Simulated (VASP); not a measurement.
Runs of VASP 6.6.1 on TaBe. The structure is that of space group Pm-3m (No. 221), or close to it. The cells are those of the table. 

```tsv
task	cell	k mesh	cutoff (eV)	gap on the mesh (eV)	pressure (GPa)	relaxed volume (Å³/atom)
relaxation of cell and atoms	relaxed from a = 2.996 Å, 2 atoms	18 × 18 × 18	600	none	0.0	(b)
single point	a = 2.921 Å, 2 atoms	6 × 6 × 6	520	none	(a)	-
single point	a = 2.993 Å, 2 atoms	18 × 18 × 18	520	none	0.1	-
relaxation of cell and atoms	relaxed from a = 2.921 Å, 2 atoms	6 × 6 × 6	600	none	-0.3	13.49
single point	a = 2.996 Å, 2 atoms	6 × 6 × 6	520	none	0.3	-
```

Alike in all rows: level PBE; potentials or basis VASP PAW PBE potentials, release 64 (Ta_pv, Be); no spin polarisation; smearing gaussian 0.1 eV.

Estimate the missing entries.

(a) 15.7; (b) 13.42.

Caveats: spin-orbit coupling is left out, which moves the levels of the heavy elements; the cell stands under pressure (at least some runs).

A k mesh can miss the band edges, and the runs leave out spin-orbit coupling on Ta.

A gap of «none» marks levels without a gap at the run's occupations.

Wall time of the runs with 2 atoms in the input: PBE single point (3 runs), 15 s to 1.7 min each; PBE cell relaxation (2 runs), 43 s to 2.4 min each. They ran on one MPI rank of virtual AMD Turin. Launch command: `mpirun -np 1 vasp_std > vasp.out`. The times give a sense of scale, and aren't a controlled comparison. The hosts were shared, so the times are rough.
